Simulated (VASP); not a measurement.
# Mn (Fm-3m) in VASP: further runs

Mn is run at these levels: HSE06; tasks: single point.

Program: VASP 6.6.1. These are calculated values, not measurements. Logs are shortened: lines on timing, memory, paths and dates and some standing lists are left out, and cuts for length are marked.

### 1 The cell of the first run

Symmetry: Fm-3m, No. 225, cubic system. Conventional cell: a = 3.477 Å, b = 3.477 Å, c = 3.477 Å, α = 90.00°, β = 90.00°, γ = 90.00°. Within 3.2 Å of Mn (site symmetry m-3m) lie 12 Mn at 2.46 Å.

This isn't the form of Mn at room conditions, which is a 58-atom cubic cell.

### 2 Single point, HSE06

The input, POSCAR:

```
Mn
1.0
    0.0000000000      1.7382546797      1.7382546797
    1.7382546797      0.0000000000      1.7382546797
    1.7382546797      1.7382546797      0.0000000000
Mn
1
Direct
    0.0000000000      0.0000000000      0.0000000000
```

The input, INCAR.step1:

```
PREC = Accurate ; ENCUT = 520
EDIFF = 1E-5 ; ISMEAR = -1
SIGMA = 0.1 ; LREAL = F
LASPH = T ; NELM = 100
ALGO = Normal ; ISIF = 2
LWAVE = T ; GGA = PE
NBANDS = 12
```

The input, INCAR.step2:

```
PREC = Accurate ; ENCUT = 520
EDIFF = 1E-6 ; ISMEAR = -1
SIGMA = 0.1 ; LREAL = F
LASPH = T ; NELM = 100
ALGO = Normal ; ISIF = 2
LWAVE = F ; LCHARG = T
GGA = PE ; LHFCALC = T
HFSCREEN = 0.2079 ; PRECFOCK = Normal
LELF = T ; LVHAR = T
ISTART = 1 ; NBANDS = 12
```

The input, KPOINTS:

```
regular mesh
0
Gamma
  6 6 6
```

Potentials or basis: VASP PAW PBE potentials, release 64 (Mn_pv).

On the command line:

```bash
cat potpaw_PBE.64/Mn_pv/POTCAR > POTCAR
cp INCAR.step1 INCAR
mpirun -np 1 vasp_std > vasp.out
cp INCAR.step2 INCAR
mpirun -np 1 vasp_std > vasp.out
```

OUTCAR:

```text
PREC = Accurate
   ENCUT = 520
   EDIFF = 1E-6
   ISMEAR = -1
   LREAL = F
   LASPH = T
   NELM = 100
   ISIF = 2
   GGA = PE
   LHFCALC = T
   HFSCREEN = 0.2079
   PRECFOCK = Normal
   ISTART = 1

 ion  position               nearest neighbor table
   1  0.000  0.000  0.000-

  LATTYP: Found a face centered cubic cell.
 ALAT       =     3.4765093594

  Lattice vectors:

 A1 = (   0.0000000000,   1.7382546797,   1.7382546797)
 A2 = (   1.7382546797,   0.0000000000,   1.7382546797)
 A3 = (   1.7382546797,   1.7382546797,   0.0000000000)

Analysis of symmetry for initial positions (statically):
=====================================================================
 Subroutine PRICEL returns:
 Original cell was already a primitive cell.

 Routine SETGRP: Setting up the symmetry group for a
 face centered cubic supercell.

 Subroutine GETGRP returns: Found 48 space group operations
 (whereof 48 operations were pure point group operations)
 out of a pool of 48 trial point group operations.

The static configuration has the point symmetry O_h .

Analysis of symmetry for dynamics (positions and initial velocities):
=====================================================================
 Subroutine PRICEL returns:
 Original cell was already a primitive cell.

 Routine SETGRP: Setting up the symmetry group for a
 face centered cubic supercell.

 Subroutine GETGRP returns: Found 48 space group operations
 (whereof 48 operations were pure point group operations)
 out of a pool of 48 trial point group operations.

The dynamic configuration has the point symmetry O_h .

 Subroutine INISYM returns: Found 48 space group operations
 (whereof 48 operations are pure point group operations),
 and found     1 'primitive' translations

----------------------------------------------------------------------------------------

                                     Primitive cell

  volume of cell :      10.5044

  direct lattice vectors                    reciprocal lattice vectors
     0.000000000  1.738254680  1.738254680    -0.287644846  0.287644846  0.287644846
     1.738254680  0.000000000  1.738254680     0.287644846 -0.287644846  0.287644846
     1.738254680  1.738254680  0.000000000     0.287644846  0.287644846 -0.287644846

  length of vectors
     2.458263343  2.458263343  2.458263343     0.498215488  0.498215488  0.498215488

  position of ions in fractional coordinates (direct lattice)
     0.000000000  0.000000000  0.000000000

  ion indices of the primitive-cell ions
   primitive index   ion index
                 1           1

----------------------------------------------------------------------------------------

 KPOINTS: regular mesh

Automatic generation of k-mesh.
 Grid dimensions read from file:
 generate k-points for:    6    6    6

 Generating k-lattice:

  Cartesian coordinates                     Fractional coordinates (reciprocal lattice)
    -0.047940808  0.047940808  0.047940808     0.166666667  0.000000000  0.000000000
     0.047940808 -0.047940808  0.047940808     0.000000000  0.166666667  0.000000000
     0.047940808  0.047940808 -0.047940808     0.000000000  0.000000000  0.166666667

  Length of vectors
     0.083035915  0.083035915  0.083035915

  Shift w.r.t. Gamma in fractional coordinates (k-lattice)
     0.000000000  0.000000000  0.000000000

 Subroutine IBZKPT returns following result:
 ===========================================

 Found     16 irreducible k-points:

 Following reciprocal coordinates:
            Coordinates               Weight
  0.000000  0.000000  0.000000      1.000000
  0.166667  0.000000  0.000000      8.000000
  0.333333  0.000000  0.000000      8.000000
  0.500000  0.000000  0.000000      4.000000
  0.166667  0.166667  0.000000      6.000000
  0.333333  0.166667  0.000000     24.000000
[... 8 lines left out ...]
 -0.333333  0.333333  0.166667     24.000000
 -0.333333  0.500000  0.166667     12.000000
   k-points           NKPTS =     16   k-points in BZ     NKDIM =    216   number of bands    NBANDS=     12
   number of dos      NEDOS =    301   number of ions     NIONS =      1
   total plane-waves  NPLWV =   5832
   dimension x,y,z NGX =    18 NGY =   18 NGZ =   18
   dimension x,y,z NGXF=    36 NGYF=   36 NGZF=   36
   ions per type =               1
   NGX,Y,Z   is equivalent  to a cutoff of  12.17, 12.17, 12.17 a.u.
   NGXF,Y,Z  is equivalent  to a cutoff of  24.35, 24.35, 24.35 a.u.
 SYSTEM =  unknown system
   PREC   = accura    normal or accurate (medium, high low for compatibility)
   ISTART =      1    job   : 0-new  1-cont  2-samecut
   ICHARG =      0    charge: 1-file 2-atom 10-const
   ISPIN  =      1    spin polarized calculation?
   LNONCOLLINEAR =      F non collinear calculations
   LSORBIT =      F    spin-orbit coupling
   LASPH  =      T    aspherical Exc in radial PAW
   ENCUT  =  520.0 eV  38.22 Ry    6.18 a.u.   4.57  4.57  4.57*2*pi/ulx,y,z
[... 26 lines left out ...]
   GGA     = PE    functional components
   LHFCALC =     T    Hartree Fock is set to
   PRECFOCK=normal    Normal, Fast or Accurate (Low or Medium for compatibility)
   ENCUT4O =  -1.0   cutoff for four orbital integrals eV
   NKREDX  =     1    reduce k-point grid by
   NKREDY  =     1    reduce k-point grid by
   NKREDZ  =     1    reduce k-point grid by
   AEXX    =    0.2500 exact exchange contribution
   HFSCREEN=    0.2079 screening length (either q_TF or 0.3 A-1)
   HFSCREENC=   0.2079 screening length for correlation (either q_TF or 0.3 A-1)
   ENCUTFOCK=  -1.0 apply spherical cutoff to Coloumb kernel
   IVDW    =     0    specifies the selected vdW correction
   LEPSILON=     F    determine dielectric tensor
   LRPA    =     F    only Hartree local field effects (RPA)
 non-spin polarized calculation
  energy-cutoff  :      520.00
  volume of cell :       10.50
 maximum number of plane-waves:       295
  NGX = 14; NGY = 14; NGZ = 14

 number of electron      13.0000015 magnetization

 Free energy of the ion-electron system (eV)
  ---------------------------------------------------
  ext. energy  EPLUGINS =         0.00000000
  ---------------------------------------------------
  free energy    TOTEN  =       -10.88130661 eV

  energy without entropy =      -10.85929114  energy(sigma->0) =      -10.87029887

 E-fermi :  11.0013     XC(G=0): -11.4798

 val. band max:       10.9211375395   @ k =   0.5000   0.0000   0.0000
 cond. band min:      11.1143457527   @ k =   0.1667   0.1667   0.0000
 fundamental gap:      0.1932082132
 Fermi energy:        11.0013036485

 k-point     1 :       0.0000    0.0000    0.0000
  band No.  band energies     occupation
      1     -40.8646      2.00000
      2     -40.8646      2.00000
      3     -40.8646      2.00000
      4       1.0211      2.00000
      5       8.4794      2.00000
      6       8.4794      2.00000
      7       8.4794      2.00000
      8      12.1270      0.00003
      9      12.1270      0.00003
     10      33.4342      0.00000
     11      39.5683      0.00000
     12      39.5683      0.00000

 k-point     2 :       0.1667    0.0000    0.0000
  band No.  band energies     occupation
      1     -41.1063      2.00000
      2     -40.8958      2.00000
      3     -40.8958      2.00000
      4       2.2894      2.00000
      5       8.0669      2.00000
      6       8.8881      2.00000
      7       8.8881      2.00000
      8      11.9212      0.00020
      9      11.9213      0.00020
     10      32.0780      0.00000
     11      34.9264      0.00000
     12      39.8105      0.00000

 k-point     3 :       0.3333    0.0000    0.0000
  band No.  band energies     occupation
      1     -41.5765      2.00000
      2     -40.9565      2.00000
      3     -40.9565      2.00000
      4       4.4793      2.00000
      5       8.6137      2.00000
      6       9.0749      2.00000
      7       9.0749      2.00000
      8      12.3479      0.00000
      9      12.3479      0.00000
     10      25.1276      0.00000
     11      33.2301      0.00000
     12      39.5960      0.00000
[... 166 lines left out ...]
 k-point    15 :      -0.3333    0.3333    0.1667
  band No.  band energies     occupation
      1     -41.5832      2.00000
      2     -41.3466      2.00000
      3     -41.1196      2.00000
      4       6.7335      2.00000
      5       7.0806      2.00000
      6       7.8957      2.00000
      7      11.2457      0.15976
      8      12.5372      0.00000
      9      18.8517      0.00000
     10      21.1383      0.00000
     11      27.5419      0.00000
     12      28.9225      0.00000

 k-point    16 :      -0.3333    0.5000    0.1667
  band No.  band energies     occupation
      1     -41.5987      2.00000
      2     -41.3282      2.00000
      3     -41.2060      2.00000
      4       6.0786      2.00000
      5       6.2604      2.00000
      6       9.0833      2.00000
      7      12.3225      0.00000
      8      12.8010      0.00000
      9      19.0269      0.00000
     10      24.3949      0.00000
     11      24.4871      0.00000
     12      26.3838      0.00000

------------------------ aborting loop because EDIFF is reached ----------------------------------------

  FORCE on cell =-STRESS in cart. coord.  units (eV):
  Direction    XX          YY          ZZ          XY          YZ          ZX
  --------------------------------------------------------------------------------------
  -------------------------------------------------------------------------------------
  Total       -0.4832604     -0.4832604     -0.4832604      0.0000000      0.0000000      0.0000000
  in kB      -73.7091815    -73.7091815    -73.7091815      0.0000000      0.0000000      0.0000000
  external PRESSURE =     -73.7091815 kB  Pullay stress =       0.0000000 kB

 VOLUME and BASIS-vectors are now :
 -----------------------------------------------------------------------------
  energy-cutoff  :      520.00
  volume of cell :       10.50
      direct lattice vectors                 reciprocal lattice vectors
     0.000000000  1.738254680  1.738254680    -0.287644846  0.287644846  0.287644846
     1.738254680  0.000000000  1.738254680     0.287644846 -0.287644846  0.287644846
     1.738254680  1.738254680  0.000000000     0.287644846  0.287644846 -0.287644846

 POSITION                                       TOTAL-FORCE (eV/Angst)
 -----------------------------------------------------------------------------------
      0.00000      0.00000      0.00000         0.000000      0.000000     -0.000000
 -----------------------------------------------------------------------------------
    total drift:                               -0.000000     -0.000000     -0.000000

  FREE ENERGIE OF THE ION-ELECTRON SYSTEM (eV)
  ---------------------------------------------------
  free  energy   TOTEN  =       -10.8813066082 eV

  energy  without entropy=      -10.8592911406  energy(sigma->0) =      -10.87029887
```

Run time: 9 min. Hardware: 1 thread of Intel Xeon Platinum 8259CL at 2.50GHz (Skylake/Cascade Lake), shared host; peak memory 0.22 GiB.

What came out:

| Quantity | Value |
| --- | --- |
| Free energy | -10.8813 eV |
| Pressure | -7.4 GPa |
| Band gap on the k mesh | zero (an odd number of electrons rules out a gap without spin polarisation) |

Caveat: the k points lie up to 0.52 Å⁻¹ apart, too coarse for converged energies and pressures of a metal; the PAW data sets were made with another functional, which shifts forces and pressure a little; the run has no spin polarisation.

### 3 Single point, HSE06

POSCAR is that of step 2.

The input, INCAR.step1:

```
SYSTEM = Mn
ALGO     = Normal         ! electronic algorithm
EDIFF    = 1E-5           ! SCF threshold, eV
ENCUT    = 520            ! plane-wave cutoff, eV
GGA      = PE             ! functional
ISIF     = 2              ! what is computed and relaxed
ISMEAR   = -1             ! smearing method
LASPH    = .True.         ! aspherical terms in the spheres
LCHARG   = .False.        ! write CHGCAR
LREAL    = .False.        ! projectors in reciprocal space
LWAVE    = .True.         ! write WAVECAR
NBANDS   = 12             ! bands
NELM     = 100            ! most SCF steps
PREC     = Accurate       ! precision mode
SIGMA    = 0.1            ! smearing width, eV
```

The input, INCAR.step2:

```
SYSTEM = Mn
ALGO     = Normal         ! electronic algorithm
EDIFF    = 1E-6           ! SCF threshold, eV
ENCUT    = 520            ! plane-wave cutoff, eV
GGA      = PE             ! functional
HFSCREEN = 0.2079         ! screening, 1/A
ISIF     = 2              ! what is computed and relaxed
ISMEAR   = -1             ! smearing method
ISTART   = 1            
LASPH    = .True.         ! aspherical terms in the spheres
LCHARG   = .False.        ! write CHGCAR
LHFCALC  = .True.         ! exact exchange
LREAL    = .False.        ! projectors in reciprocal space
LWAVE    = .False.        ! write WAVECAR
NBANDS   = 12             ! bands
NELM     = 100            ! most SCF steps
PREC     = Accurate       ! precision mode
PRECFOCK = Normal       
SIGMA    = 0.1            ! smearing width, eV
```

The input, KPOINTS:

```
k-points
0
Gamma
  6 6 6
  0 0 0
```

Potentials or basis: VASP PAW PBE potentials, release 64 (Mn_pv).

On the command line:

```bash
cat potpaw_PBE.64/Mn_pv/POTCAR > POTCAR
cp INCAR.step1 INCAR
mpirun -np 1 vasp_std > vasp.out
cp INCAR.step2 INCAR
mpirun -np 1 vasp_std > vasp.out
```

Wall time 9.4 min (1 thread of Intel Xeon Platinum 8259CL at 2.50GHz (Skylake/Cascade Lake), shared host); peak memory 0.22 GiB.

Results (log left out):

- Free energy: -10.8813 eV
- Pressure: -7.4 GPa
- Band gap on the k mesh: zero (an odd number of electrons rules out a gap without spin polarisation)

Levels at points of the mesh, in eV from the Fermi level:
```csv
k point,band 5,band 6,band 7,band 8,band 9,band 10
"(0.00, 0.00, 0.00)",-2.52,-2.52,-2.52,1.13,1.13,22.43
"(0.50, 0.00, 0.00)",-2.12,-2.12,-0.08,1.96,1.96,9.92
"(0.50, 0.50, 0.00)",-5.69,1.76,1.76,2.54,3.56,13.70
```

Caveat: the k points lie up to 0.52 Å⁻¹ apart, too coarse for converged energies and pressures of a metal; the PAW data sets were made with another functional, which shifts forces and pressure a little; the run has no spin polarisation.

### 4 Single point, HSE06

This run uses another cell than the first one, of 10.83 Å³/atom.

The input, POSCAR:

```
Mn
1.0
    0.0000000000      1.7558139962      1.7558139962
    1.7558139962      0.0000000000      1.7558139962
    1.7558139962      1.7558139962      0.0000000000
Mn
1
Direct
    0.0000000000      0.0000000000      0.0000000000
```

The input, INCAR.step1:

```
PREC     = Accurate       # precision mode
ENCUT    = 520            # plane-wave cutoff, eV
EDIFF    = 1E-5           # SCF threshold, eV
ISMEAR   = -1             # smearing method
SIGMA    = 0.1            # smearing width, eV
LREAL    = False          # projectors in reciprocal space
LASPH    = True           # aspherical terms in the spheres
NELM     = 60             # most SCF steps
ALGO     = Normal         # electronic algorithm
ISIF     = 2              # what is computed and relaxed
LWAVE    = True           # write WAVECAR
NBANDS   = 12             # bands
GGA      = PE             # functional
```

The input, INCAR.step2:

```
PREC     = Accurate       # precision mode
ENCUT    = 520            # plane-wave cutoff, eV
EDIFF    = 1E-6           # SCF threshold, eV
ISMEAR   = -1             # smearing method
SIGMA    = 0.1            # smearing width, eV
LREAL    = False          # projectors in reciprocal space
LASPH    = True           # aspherical terms in the spheres
NELM     = 60             # most SCF steps
ALGO     = Normal         # electronic algorithm
ISIF     = 2              # what is computed and relaxed
LWAVE    = False          # write WAVECAR
LCHARG   = True           # write CHGCAR
GGA      = PE             # functional
LHFCALC  = True           # exact exchange
HFSCREEN = 0.2079         # screening, 1/A
PRECFOCK = Normal       
LELF     = True           # ELF
LVHAR    = True         
NBANDS   = 12             # bands
ISTART   = 1
```

The input, KPOINTS:

```
regular mesh
0
Gamma
  6 6 6
```

On the command line:

```bash
cat potpaw_PBE.64/Mn_pv/POTCAR > POTCAR
cp INCAR.step1 INCAR
mpirun -np 1 vasp_std > vasp.out
cp INCAR.step2 INCAR
mpirun -np 1 vasp_std > vasp.out
```

Run time: 9.5 min. Hardware: 1 thread of Intel Xeon Platinum 8259CL at 2.50GHz (Skylake/Cascade Lake), shared host; peak memory 0.22 GiB.

Results (log left out):

```yaml
Free_energy: -10.8588 eV
Pressure: -14.8 GPa
Band_gap_on_the_k_mesh: zero (an odd number of electrons rules out a gap without spin polarisation)
```

Levels at points of the mesh, in eV from the Fermi level:
| k point | band 5 | band 6 | band 7 | band 8 | band 9 | band 10 |
| --- | --- | --- | --- | --- | --- | --- |
| (0.00, 0.00, 0.00) | -2.50 | -2.50 | -2.50 | 1.14 | 1.14 | 22.21 |
| (0.50, 0.00, 0.00) | -2.06 | -2.06 | -0.14 | 1.87 | 1.87 | 9.53 |
| (0.50, 0.50, 0.00) | -5.54 | 1.62 | 1.62 | 2.47 | 3.42 | 13.30 |

Caveat: the k points lie up to 0.52 Å⁻¹ apart, too coarse for converged energies and pressures of a metal; the PAW data sets were made with another functional, which shifts forces and pressure a little; the run has no spin polarisation.

### 5 Single point, HSE06

This run uses another cell than the first one, of 11.15 Å³/atom.

The input, POSCAR:

```
Mn
1.0
    0.0000000000      1.7730289567      1.7730289567
    1.7730289567      0.0000000000      1.7730289567
    1.7730289567      1.7730289567      0.0000000000
Mn
1
Direct
    0.0000000000      0.0000000000      0.0000000000
```

The input, INCAR.step1:

```
SYSTEM = Mn
PREC = Accurate
ENCUT = 520
EDIFF = 1E-5
ISMEAR = -1
SIGMA = 0.1
LREAL = .False.
LASPH = .True.
NELM = 80
ALGO = Normal
ISIF = 2
LWAVE = .True.
NBANDS = 12
GGA = PE
```

The input, INCAR.step2:

```
SYSTEM = Mn
PREC = Accurate
ENCUT = 520
EDIFF = 1E-6
ISMEAR = -1
SIGMA = 0.1
LREAL = .False.
LASPH = .True.
NELM = 80
ALGO = Normal
ISIF = 2
LWAVE = .False.
LCHARG = .True.
GGA = PE
LHFCALC = .True.
HFSCREEN = 0.2079
PRECFOCK = Normal
LELF = .True.
LVHAR = .True.
NBANDS = 12
ISTART = 1
```

The input, KPOINTS:

```
regular mesh
0
Gamma
  6 6 6
  0 0 0
```

On the command line:

```bash
cat potpaw_PBE.64/Mn_pv/POTCAR > POTCAR
cp INCAR.step1 INCAR
mpirun -np 1 vasp_std > vasp.out
cp INCAR.step2 INCAR
mpirun -np 1 vasp_std > vasp.out
```

It took 10 min on 1 thread of Intel Xeon Platinum 8259CL at 2.50GHz (Skylake/Cascade Lake), shared host; peak memory 0.23 GiB.

Results (log left out):

```
Free energy            : -10.8228 eV
Pressure               : -20.9 GPa
Band gap on the k mesh : zero (an odd number of electrons rules out a gap without spin polarisation)
```

Levels at points of the mesh, in eV from the Fermi level:
| k point | band 5 | band 6 | band 7 | band 8 | band 9 | band 10 |
| --- | --- | --- | --- | --- | --- | --- |
| (0.00, 0.00, 0.00) | -2.47 | -2.47 | -2.47 | 1.19 | 1.19 | 22.00 |
| (0.50, 0.00, 0.00) | -1.99 | -1.99 | -0.17 | 1.81 | 1.81 | 9.19 |
| (0.50, 0.50, 0.00) | -5.38 | 1.49 | 1.49 | 2.45 | 3.31 | 12.94 |

Caveat: the k points lie up to 0.51 Å⁻¹ apart, too coarse for converged energies and pressures of a metal; the PAW data sets were made with another functional, which shifts forces and pressure a little; the run has no spin polarisation.

### 6 The runs side by side

```csv
cell,gap on the mesh (eV),pressure (GPa)
"a = 2.458 Å, angles 60.0°, 1 atom",none,-7.4
"a = 2.483 Å, angles 60.0°, 1 atom",none,-14.8
"a = 2.507 Å, angles 60.0°, 1 atom",none,-20.9
```

Alike in all rows: task single point; level HSE06; potentials or basis VASP PAW PBE potentials, release 64 (Mn_pv); no spin polarisation; k mesh 6 × 6 × 6; cutoff (eV) 520; smearing fermi-dirac 0.1 eV.

Caveats: all runs use coarse meshes; the PAW data sets were made with another functional, which shifts forces and pressure a little; the run has no spin polarisation.

Absolute energies hang on the potentials; compare differences alone.

The gap in the log of VASP goes by the Fermi energy; the results here count the filled bands.